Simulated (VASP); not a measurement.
# Al3GaN4 (Cmmm) in VASP: relaxation of cell and atoms with PBE

Aim: the relaxation of cell and atoms of Al3GaN4 with PBE.

All numbers are computed with VASP 6.6.1; they aren't measurements. Logs are shortened: lines on timing, memory, paths and dates and some standing lists are left out, and cuts for length are marked.

## (1) The cell of the first run

The structure is orthorhombic, space group Cmmm (No. 65). Conventional cell: a = 5.831 Å, b = 8.245 Å, c = 2.915 Å, α = 90.00°, β = 90.00°, γ = 90.00°. Within 2.7 Å of Al (site symmetry mmm) lie 6 N at 2.03 Å. Al (site symmetry 2/m) has 6 N at 2.06 Å within 2.7 Å. Ga (site symmetry mmm) has 6 N at 2.09 Å within 2.8 Å. Within 2.7 Å of N (site symmetry m2m) lie 5 Al at 2.03 to 2.06 Å and 1 Ga at 2.09 Å. N (site symmetry 2mm) has 4 Al at 2.03 to 2.06 Å and 2 Ga at 2.09 Å within 2.7 Å.

## (2) Relaxation of cell and atoms, PBE

Input file INCAR:

```
PREC = Accurate
ENCUT = 600
EDIFF = 1E-6
ISMEAR = 0
SIGMA = 0.02
LREAL = F
LASPH = T
NELM = 100
ALGO = Normal
ISIF = 3
LWAVE = F
LCHARG = F
GGA = PE
IBRION = 2
NSW = 100
EDIFFG = -0.01
```

Input file KPOINTS:

```
Automatic mesh
0
Gamma
  6 6 8
```

Input file POSCAR:

```
Al3GaN4
1.0
    2.9155567435     -4.1226523530      0.0000000000
    2.9155567435      4.1226523530      0.0000000000
    0.0000000000      0.0000000000      2.9153484584
Al Ga N
3 1 4
Direct
    0.0000000000      0.0000000000      0.0000000000
    0.0000000000      0.5000000000      0.5000000000
    0.5000000000      0.0000000000      0.5000000000
    0.5000000000      0.5000000000      0.0000000000
    0.7536510857      0.2463489143      0.0000000000
    0.2463489143      0.7536510857      0.0000000000
    0.7574888669      0.7574888669      0.5000000000
    0.2425111331      0.2425111331      0.5000000000
```

Potentials or basis: VASP PAW PBE potentials, release 64 (Al, Ga_d, N).

On the command line:

```sh
$ cat potpaw_PBE.64/Al/POTCAR potpaw_PBE.64/Ga_d/POTCAR potpaw_PBE.64/N/POTCAR > POTCAR
$ mpirun -np 1 vasp_std > vasp.out
```

OUTCAR:

```text
PREC = Accurate
   ENCUT = 600
   EDIFF = 1E-6
   ISMEAR = 0
   LREAL = F
   LASPH = T
   NELM = 100
   ISIF = 3
   GGA = PE
   IBRION = 2
   NSW = 100
   EDIFFG = -0.01

 ion  position               nearest neighbor table
   1  0.000  0.000  0.000-   7 2.03   8 2.03   7 2.03   8 2.03   5 2.03   6 2.03   2 2.92   3 2.92
                             2 2.92   3 2.92   2 2.92   2 2.92   3 2.92   3 2.92   4 2.92   4 2.92
   2  0.000  0.500  0.500-   5 2.06   6 2.06   5 2.06   6 2.06   7 2.06   8 2.06   1 2.92   4 2.92
                             1 2.92   4 2.92   1 2.92   1 2.92   4 2.92   4 2.92   3 2.92   3 2.92
   3  0.500  0.000  0.500-   5 2.06   6 2.06   5 2.06   6 2.06   7 2.06   8 2.06   1 2.92   4 2.92
                             1 2.92   4 2.92   4 2.92   4 2.92   1 2.92   1 2.92   2 2.92   2 2.92
   4  0.500  0.500  0.000-   5 2.09   6 2.09   7 2.09   8 2.09   7 2.09   8 2.09   2 2.92   3 2.92
                             2 2.92   3 2.92   3 2.92   3 2.92   2 2.92   2 2.92   1 2.92   1 2.92
   5  0.754  0.246  0.000-   1 2.03   2 2.06   3 2.06   2 2.06   3 2.06   4 2.09
   6  0.246  0.754  0.000-   1 2.03   2 2.06   3 2.06   2 2.06   3 2.06   4 2.09
   7  0.757  0.757  0.500-   1 2.03   1 2.03   3 2.06   2 2.06   4 2.09   4 2.09
   8  0.243  0.243  0.500-   1 2.03   1 2.03   3 2.06   2 2.06   4 2.09   4 2.09

  LATTYP: Found a base centered orthorhombic cell.
 ALAT       =     5.8311134870
 B/A-ratio  =     1.4140189047
 C/A-ratio  =     0.4999642804

  Lattice vectors:

 A1 = (   2.9155567435,  -4.1226523530,   0.0000000000)
 A2 = (   2.9155567435,   4.1226523530,   0.0000000000)
 A3 = (   0.0000000000,   0.0000000000,   2.9153484584)

Analysis of symmetry for initial positions (statically):
=====================================================================
 Subroutine PRICEL returns:
 Original cell was already a primitive cell.

 Routine SETGRP: Setting up the symmetry group for a
 base centered orthorhombic supercell.

 Subroutine GETGRP returns: Found  8 space group operations
 (whereof  8 operations were pure point group operations)
 out of a pool of  8 trial point group operations.

The static configuration has the point symmetry D_2h.

Analysis of symmetry for dynamics (positions and initial velocities):
=====================================================================
 Subroutine PRICEL returns:
 Original cell was already a primitive cell.

 Routine SETGRP: Setting up the symmetry group for a
 base centered orthorhombic supercell.

 Subroutine GETGRP returns: Found  8 space group operations
[... 125 lines left out ...]
   PSTRESS=    0.0 pullay stress
   NELECT =      42.0000    total number of electrons
   NUPDOWN=      -1.0000    fix difference up-down
   EMIN   =  10.00;   EMAX   =-10.00  energy-range for DOS
   EFERMI =   0.00;   METHOD = LEGACY
   ISMEAR =     0;   SIGMA  =   0.02  broadening in eV -4-tet -1-fermi 0-gaus
   EFERMI_NEDOS =   21; number of points for ismear=-14 and -15
   IALGO  =     38    algorithm
   IMIX   =      4    mixing-type and parameters
     AMIX     =   0.40;   BMIX     =  1.00
     AMIX_MAG =   1.60;   BMIX_MAG =  1.00
  volume/ion in A,a.u.               =       8.76        59.12
  Fermi-wavevector in a.u.,A,eV,Ry     =   1.380231  2.608258 25.919601  1.905037
  Thomas-Fermi vector in A             =   2.505127
   LORBIT       =      0    0 simple, 1 ext, 2 COOP (PROOUT), +10 PAW based schemes
   GGA     = PE    functional components
   LHFCALC =     F    Hartree Fock is set to
   AEXX    =    0.0000 exact exchange contribution
   IVDW    =     0    specifies the selected vdW correction
   LEPSILON=     F    determine dielectric tensor
   LRPA    =     F    only Hartree local field effects (RPA)
 conjugate gradient relaxation of ions
 non-spin polarized calculation
 Gauss-broadening in eV      SIGMA  =   0.02
  energy-cutoff  :      600.00
  volume of cell :       70.08
 maximum number of plane-waves:      2388
   NGX = 21   NGY = 21   NGZ = 11

--------------------------------------- Ionic step        1  -------------------------------------------

 number of electron      42.0000012 magnetization

 Free energy of the ion-electron system (eV)
  ---------------------------------------------------
  ext. energy  EPLUGINS =         0.00000000
  ---------------------------------------------------
  free energy    TOTEN  =       -54.64662412 eV

  energy without entropy =      -54.64662412  energy(sigma->0) =      -54.64662412

------------------------ aborting loop because EDIFF is reached ----------------------------------------

  FORCE on cell =-STRESS in cart. coord.  units (eV):
  Direction    XX          YY          ZZ          XY          YZ          ZX
  --------------------------------------------------------------------------------------
  -------------------------------------------------------------------------------------
  Total       -0.0457671     -0.0369854     -0.0700313      0.0000000      0.0000000      0.0000000
  in kB       -1.0462732     -0.8455163     -1.6009726      0.0000000      0.0000000      0.0000000
  external PRESSURE =      -1.1642540 kB  Pullay stress =       0.0000000 kB
[... 71 lines left out ...]
--------------------------------------- Ionic step        3  -------------------------------------------

 number of electron      42.0000012 magnetization

 Free energy of the ion-electron system (eV)
  ---------------------------------------------------
  ext. energy  EPLUGINS =         0.00000000
  ---------------------------------------------------
  free energy    TOTEN  =       -54.64671163 eV

  energy without entropy =      -54.64671163  energy(sigma->0) =      -54.64671163

 E-fermi :   9.1687     XC(G=0): -12.3927

 val. band max:        9.0385397844   @ k =   0.1667   0.1667   0.0000
 cond. band min:      11.5633300352   @ k =   0.5000   0.5000   0.5000
 fundamental gap:      2.5247902508
 Fermi energy:         9.1687348507

 k-point     1 :       0.0000    0.0000    0.0000
  band No.  band energies     occupation
      1      -8.1612      2.00000
      2      -5.6241      2.00000
      3      -5.0223      2.00000
      4      -5.0043      2.00000
      5      -4.7994      2.00000
      6      -4.7263      2.00000
[... 685 lines left out ...]
     25      16.9480      0.00000
     26      17.3174      0.00000

 [... further k-points ...]

------------------------ aborting loop because EDIFF is reached ----------------------------------------

  FORCE on cell =-STRESS in cart. coord.  units (eV):
  Direction    XX          YY          ZZ          XY          YZ          ZX
  --------------------------------------------------------------------------------------
  -------------------------------------------------------------------------------------
  Total        0.0161138      0.0260081      0.0157676     -0.0000000      0.0000000      0.0000000
  in kB        0.3686122      0.5949509      0.3606933     -0.0000000      0.0000000      0.0000000
  external PRESSURE =       0.4414188 kB  Pullay stress =       0.0000000 kB
[... 23 lines left out ...]
  FREE ENERGIE OF THE ION-ELECTRON SYSTEM (eV)
  ---------------------------------------------------
  free  energy   TOTEN  =       -54.6467116312 eV

  energy  without entropy=      -54.6467116312  energy(sigma->0) =      -54.64671163

 reached required accuracy - stopping structural energy minimisation
```

OSZICAR:

```text
N       E                     dE             d eps       ncg     rms          rms(c)
DAV:   1     0.392682978678E+03    0.39268E+03   -0.21612E+04  3554   0.233E+03
DAV:   2    -0.424515194068E+01   -0.39693E+03   -0.38257E+03  3924   0.560E+02
[... 18 lines left out ...]
   2 F= -.54646697E+02 E0= -.54646697E+02  d E =-.728267E-04
       N       E                     dE             d eps       ncg     rms          rms(c)
DAV:   1    -0.546467258134E+02   -0.27890E-04   -0.38663E-03  3526   0.572E-01    0.251E-02
DAV:   2    -0.546467148523E+02    0.10961E-04   -0.10431E-04  4996   0.185E-01    0.122E-02
DAV:   3    -0.546467116200E+02    0.32323E-05   -0.13518E-05  5402   0.736E-02    0.408E-03
DAV:   4    -0.546467116312E+02   -0.11236E-07   -0.51458E-06  3288   0.170E-02
   3 F= -.54646712E+02 E0= -.54646712E+02  d E =-.875144E-04
```

Wall time 2.4 min (1 thread of Intel Xeon Platinum 8488C (Sapphire Rapids), shared host); peak memory 0.28 GiB.

Results:

```
Free energy                           : -54.6467 eV
Relaxed volume                        : 8.75 Å³/atom
Relaxed cell                          : a = 5.049 Å, b = 5.049 Å, c = 2.914 Å, α = 90.00°, β = 90.00°, γ = 109.47°
Space group after relaxing (to 0.1 Å) : Cmmm (No. 65)
Energy gained by relaxing             : 0.0 meV/atom
Ionic steps                           : 3
Pressure after relaxing               : 0.0 GPa
Largest force after relaxing          : 0.004 eV/Å
Band gap on the k mesh                : 2.52 eV (least direct gap 2.96 eV)
```

Forces on the atoms (eV/Å):
```
Al   0.000  0.000  0.000
Al   0.000  0.000  0.000
Al   0.000  0.000  0.000
Ga   0.000  0.000  0.000
N    0.000 -0.003  0.000
N    0.000  0.003  0.000
N    0.004  0.000  0.000
N   -0.004  0.000  0.000
```

Final structure:
```
Al Ga N
1.0
     2.91499   -4.12201    0.00000
     2.91499    4.12201    0.00000
     0.00000    0.00000    2.91448
Al Ga N
3 1 4
Direct
  0.00000 0.00000 0.00000
  0.00000 0.50000 0.50000
  0.50000 0.00000 0.50000
  0.50000 0.50000 0.00000
  0.75377 0.24623 0.00000
  0.24623 0.75377 0.00000
  0.75770 0.75770 0.50000
  0.24230 0.24230 0.50000
```

A k mesh can miss the band edges.
